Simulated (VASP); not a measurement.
A run of VASP 6.6.1:

The input INCAR:

```
PREC = Accurate
ENCUT = 400
EDIFF = 1E-8
ISMEAR = -1
SIGMA = 0.05
LREAL = False
LASPH = True
NELM = 120
ALGO = Normal
ISIF = 2
LWAVE = False
LCHARG = False
GGA = PE
LEFG = True
NBANDS = 10
GGA_COMPAT = False
```

KPOINTS

```
regular mesh
0
Gamma
  14 14 14
```

Contents of POSCAR:

```
Ir
1.0
    2.5202500762      0.0000000000      0.0000000000
    0.0000000000      2.5202500762      0.0000000000
    0.0000000000      0.0000000000      2.6729672981
Ir
1
Direct
    0.0000000000      0.0000000000      0.0000000000
```

Potentials or basis: VASP PAW PBE potentials, release 64 (Ir).

Launch:

```console
$ cat potpaw_PBE.64/Ir/POTCAR > POTCAR
$ mpirun -np 1 vasp_std > vasp.out
```

Hardware: 1 thread of Intel Xeon 8481C (shared host).

Question: How long does it take, and how much memory?

Answer: Run time: 16 s on 1 thread of Intel Xeon 8481C, with other jobs on the host, peak memory 0.15 GiB. Counts: scf iterations 14, k points 288.
